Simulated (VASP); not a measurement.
# Ca (Fm-3m) in VASP: single point with HSE06

Aim: the single point of Ca with HSE06.

All numbers are computed with VASP 6.6.1; they aren't measurements. Logs are shortened: lines on timing, memory, paths and dates and some standing lists are left out, and cuts for length are marked.

### 1 The cell of the first run

Symmetry: Fm-3m, No. 225, cubic system. The conventional cell has a = 5.453 Å, b = 5.453 Å, c = 5.453 Å, α = 90.00°, β = 90.00°, γ = 90.00°. Within 5.1 Å of Ca (site symmetry m-3m) lie 12 Ca at 3.86 Å.

### 2 Single point, HSE06

Contents of POSCAR:

```
Ca
1.0
    0.0000000000      2.7264620000      2.7264620000
    2.7264620000      0.0000000000      2.7264620000
    2.7264620000      2.7264620000      0.0000000000
Ca
1
Direct
    0.0000000000      0.0000000000      0.0000000000
```

Contents of INCAR.step1:

```
ALGO = Normal
EDIFF = 1E-5
ENCUT = 520
GGA = PE
ISIF = 2
ISMEAR = -1
KPAR = 4
LASPH = T
LCHARG = F
LREAL = F
LWAVE = T
NBANDS = 11
NELM = 60
PREC = Accurate
SIGMA = 0.05
```

Contents of INCAR.step2:

```
ALGO = Normal
EDIFF = 1E-6
ENCUT = 520
GGA = PE
HFSCREEN = 0.2079
ISIF = 2
ISMEAR = -1
ISTART = 1
KPAR = 4
LASPH = T
LCHARG = F
LHFCALC = T
LREAL = F
LWAVE = F
NBANDS = 11
NELM = 60
PREC = Accurate
PRECFOCK = Normal
SIGMA = 0.05
```

Contents of KPOINTS:

```
k-points
0
Gamma
  10 10 10
```

Potentials or basis: VASP PAW PBE potentials, release 64 (Ca_sv).

Command:

```sh
$ cat potpaw_PBE.64/Ca_sv/POTCAR > POTCAR
$ cp INCAR.step1 INCAR
$ mpirun -np 4 vasp_std > vasp.out
$ cp INCAR.step2 INCAR
$ mpirun -np 4 vasp_std > vasp.out
```

OUTCAR:

```text
EDIFF = 1E-6
   ENCUT = 520
   GGA = PE
   HFSCREEN = 0.2079
   ISIF = 2
   ISMEAR = -1
   ISTART = 1
   LASPH = T
   LHFCALC = T
   LREAL = F
   NELM = 60
   PREC = Accurate
   PRECFOCK = Normal

 ion  position               nearest neighbor table
   1  0.000  0.000  0.000-

  LATTYP: Found a face centered cubic cell.
 ALAT       =     5.4529240000

  Lattice vectors:

 A1 = (   0.0000000000,   2.7264620000,   2.7264620000)
 A2 = (   2.7264620000,   0.0000000000,   2.7264620000)
 A3 = (   2.7264620000,   2.7264620000,   0.0000000000)

Analysis of symmetry for initial positions (statically):
=====================================================================
 Subroutine PRICEL returns:
 Original cell was already a primitive cell.

 Routine SETGRP: Setting up the symmetry group for a
 face centered cubic supercell.

 Subroutine GETGRP returns: Found 48 space group operations
 (whereof 48 operations were pure point group operations)
 out of a pool of 48 trial point group operations.

The static configuration has the point symmetry O_h .

Analysis of symmetry for dynamics (positions and initial velocities):
=====================================================================
 Subroutine PRICEL returns:
 Original cell was already a primitive cell.

 Routine SETGRP: Setting up the symmetry group for a
 face centered cubic supercell.

 Subroutine GETGRP returns: Found 48 space group operations
 (whereof 48 operations were pure point group operations)
 out of a pool of 48 trial point group operations.

The dynamic configuration has the point symmetry O_h .

 Subroutine INISYM returns: Found 48 space group operations
 (whereof 48 operations are pure point group operations),
 and found     1 'primitive' translations

----------------------------------------------------------------------------------------

                                     Primitive cell

  volume of cell :      40.5348

  direct lattice vectors                    reciprocal lattice vectors
     0.000000000  2.726462000  2.726462000    -0.183387848  0.183387848  0.183387848
     2.726462000  0.000000000  2.726462000     0.183387848 -0.183387848  0.183387848
     2.726462000  2.726462000  0.000000000     0.183387848  0.183387848 -0.183387848

  length of vectors
     3.855799538  3.855799538  3.855799538     0.317637071  0.317637071  0.317637071

[... 91 lines left out ...]
   EMIN   =  10.00;   EMAX   =-10.00  energy-range for DOS
   EFERMI =   0.00;   METHOD = LEGACY
   ISMEAR =    -1;   SIGMA  =   0.05  broadening in eV -4-tet -1-fermi 0-gaus
   EFERMI_NEDOS =   21; number of points for ismear=-14 and -15
   IALGO  =     38    algorithm
   IMIX   =      1    mixing-type and parameters
     AMIX     =   0.40;   BMIX     =  1.00
     AMIX_MAG =   1.60;   BMIX_MAG =  1.00
  volume/ion in A,a.u.               =      40.53       273.54
  Fermi-wavevector in a.u.,A,eV,Ry     =   1.026752  1.940279 14.343518  1.054219
  Thomas-Fermi vector in A             =   2.160661
   LORBIT       =      0    0 simple, 1 ext, 2 COOP (PROOUT), +10 PAW based schemes
   GGA     = PE    functional components
   LHFCALC =     T    Hartree Fock is set to
   PRECFOCK=normal    Normal, Fast or Accurate (Low or Medium for compatibility)
   ENCUT4O =  -1.0   cutoff for four orbital integrals eV
   NKREDX  =     1    reduce k-point grid by
   NKREDY  =     1    reduce k-point grid by
   NKREDZ  =     1    reduce k-point grid by
   AEXX    =    0.2500 exact exchange contribution
   HFSCREEN=    0.2079 screening length (either q_TF or 0.3 A-1)
   HFSCREENC=   0.2079 screening length for correlation (either q_TF or 0.3 A-1)
   ENCUTFOCK=  -1.0 apply spherical cutoff to Coloumb kernel
   IVDW    =     0    specifies the selected vdW correction
   LEPSILON=     F    determine dielectric tensor
   LRPA    =     F    only Hartree local field effects (RPA)
 non-spin polarized calculation
  energy-cutoff  :      520.00
  volume of cell :       40.53
 maximum number of plane-waves:      1106
 NGX is ok and might be reduce to    30

 number of electron      10.0000002 magnetization

 Free energy of the ion-electron system (eV)
  ---------------------------------------------------
  ext. energy  EPLUGINS =         0.00000000
  ---------------------------------------------------
  free energy    TOTEN  =        -1.82186092 eV

  energy without entropy =       -1.81550117  energy(sigma->0) =       -1.81868104

 E-fermi :   2.2432     XC(G=0):  -6.6117

 val. band max:        2.1914047897   @ k =  -0.4000   0.3000   0.0000
 cond. band min:       2.2570567539   @ k =  -0.3000   0.4000   0.1000
 fundamental gap:      0.0656519642
 Fermi energy:         2.2431959863

 k-point     1 :       0.0000    0.0000    0.0000
  band No.  band energies     occupation
      1     -43.4030      2.00000
      2     -22.8173      2.00000
      3     -22.8173      2.00000
      4     -22.8173      2.00000
      5      -2.7572      2.00000
      6       5.4737      0.00000
      7       5.4737      0.00000
      8       5.4737      0.00000
      9       6.7555      0.00000
     10       6.7555      0.00000
     11      12.0187      0.00000
[... 309 lines left out ...]
 k-point    24 :       0.4000    0.3000    0.0000
  band No.  band energies     occupation
      1     -43.3849      2.00000
      2     -22.9456      2.00000
      3     -22.8685      2.00000
      4     -22.8633      2.00000
      5       0.3132      2.00000
      6       3.6099      0.00000
      7       4.2159      0.00000
      8       6.5196      0.00000
      9       6.8539      0.00000
     10       7.5189      0.00000
     11       9.8153      0.00000

 [... further k-points ...]

------------------------ aborting loop because EDIFF is reached ----------------------------------------

  FORCE on cell =-STRESS in cart. coord.  units (eV):
  Direction    XX          YY          ZZ          XY          YZ          ZX
  --------------------------------------------------------------------------------------
  -------------------------------------------------------------------------------------
  Total        0.3789190      0.3789190      0.3789190     -0.0000000     -0.0000000      0.0000000
  in kB       14.9771320     14.9771320     14.9771320     -0.0000000     -0.0000000      0.0000000
  external PRESSURE =      14.9771320 kB  Pullay stress =       0.0000000 kB

 VOLUME and BASIS-vectors are now :
 -----------------------------------------------------------------------------
  energy-cutoff  :      520.00
  volume of cell :       40.53
      direct lattice vectors                 reciprocal lattice vectors
     0.000000000  2.726462000  2.726462000    -0.183387848  0.183387848  0.183387848
     2.726462000  0.000000000  2.726462000     0.183387848 -0.183387848  0.183387848
     2.726462000  2.726462000  0.000000000     0.183387848  0.183387848 -0.183387848

 POSITION                                       TOTAL-FORCE (eV/Angst)
 -----------------------------------------------------------------------------------
      0.00000      0.00000      0.00000         0.000000     -0.000000      0.000000
 -----------------------------------------------------------------------------------
    total drift:                                0.000000      0.000000      0.000000

  FREE ENERGIE OF THE ION-ELECTRON SYSTEM (eV)
  ---------------------------------------------------
  free  energy   TOTEN  =        -1.8218609153 eV

  energy  without entropy=       -1.8155011739  energy(sigma->0) =       -1.81868104
```

Run time: 36 min. Hardware: 4 MPI ranks of Intel Xeon Platinum 8488C (Sapphire Rapids), shared host; peak memory 0.33 GiB.

What came out:

```
Free energy            : -1.8219 eV
Pressure               : 1.5 GPa
Band gap on the k mesh : zero (bands 5 and 6 overlap by 0.58 eV)
```

Levels at points of the mesh, in eV from the Fermi level:
| k point | band 1 | band 2 | band 3 | band 4 | band 5 | band 6 | band 7 | band 8 | band 9 | band 10 |
| --- | --- | --- | --- | --- | --- | --- | --- | --- | --- | --- |
| (0.00, 0.00, 0.00) | -45.65 | -25.06 | -25.06 | -25.06 | -5.00 | 3.23 | 3.23 | 3.23 | 4.51 | 4.51 |
| (0.50, 0.00, 0.00) | -45.63 | -25.23 | -25.08 | -25.08 | -1.05 | -0.42 | 3.05 | 3.05 | 5.34 | 5.34 |
| (0.50, 0.50, 0.00) | -45.62 | -25.22 | -25.12 | -25.12 | -0.51 | 1.02 | 1.09 | 5.33 | 5.58 | 5.58 |

Caveat: the PAW data sets were made with another functional, which shifts forces and pressure a little.

The gap in the log of VASP goes by the Fermi energy; the results here count the filled bands.